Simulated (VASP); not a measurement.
Runs of VASP 6.6.1 on LiH. The structure is that of space group F-43m (No. 216), or close to it. The cells are those of the table. The cell was generated, and may not be a known phase.

```csv
task,level,cell,k mesh,cutoff (eV),smearing,grid for exact exchange (PRECFOCK),share of exact exchange,screening parameter,gap on the mesh (eV),pressure (GPa)
relaxation of cell and atoms,PBE,"relaxed from a = 3.030 Å, angles 60.0°, 2 atoms",10 × 10 × 10,600,gaussian 0.02 eV,-,-,-,4.25,-0.1
single point,PBE,"a = 3.030 Å, angles 60.0°, 2 atoms",8 × 8 × 8,520,gaussian 0.1 eV,-,-,-,4.21,-
single point,PBEsol,"a = 3.030 Å, angles 60.0°, 2 atoms",10 × 10 × 10,520,gaussian 0.02 eV,-,-,-,4.03,-
single point,r2SCAN,"a = 3.030 Å, angles 60.0°, 2 atoms",10 × 10 × 10,520,gaussian 0.02 eV,-,-,-,(b),-
single point,PBE,"a = 3.030 Å, angles 60.0°, 2 atoms",10 × 10 × 10,520,gaussian 0.02 eV,-,-,-,4.25,-
single point,r2SCAN,"a = 3.030 Å, angles 60.0°, 2 atoms",12 × 12 × 12,830,tetrahedron,-,-,-,4.79,-0.1
single point,PBE,"a = 2.984 Å, angles 60.0°, 2 atoms",8 × 8 × 8,520,gaussian 0.1 eV,-,-,-,4.28,-
relaxation of cell and atoms,PBE,"relaxed from a = 2.984 Å, angles 60.0°, 2 atoms",8 × 8 × 8,600,gaussian 0.1 eV,-,-,-,4.21,0.0
single point,HSE06,"a = 3.030 Å, angles 60.0°, 2 atoms",8 × 8 × 8,520,gaussian 0.02 eV,Normal,0.25,0.2079 1/Å,(a),-
```

Alike in all rows: potentials or basis VASP PAW PBE potentials, release 64 (Li_sv, H); no spin polarisation.

Question: Estimate the missing entries.

Answer: (a) 5.25; (b) 4.83.

Caveats: the cutoff is under 1.25 times the usual one of these potentials, so pressure, stress and relaxed cells hold a basis-set (Pulay) error (at least some runs); the PAW data sets were made with another functional, which shifts forces and pressure a little (at least some runs); the relaxation stopped at its first step, so nothing moved (at least some runs).

A k mesh can miss the band edges.

Wall time of the runs with 2 atoms in the input: PBE single point (3 runs), 4.5 to 8 s each; PBEsol single point, 9.3 s; PBE cell relaxation (2 runs), 6.8 to 12 s each; r2SCAN single point (2 runs), 28 s to 2.8 min each; HSE06 single point, 4.7 min. They ran on one MPI rank of Intel Xeon 8259CL or Intel Xeon Platinum 8375C (Ice Lake). Launch command: `mpirun -np 1 vasp_std > vasp.out`. The times give a sense of scale, and aren't a controlled comparison. The hosts were shared, so the times are rough.
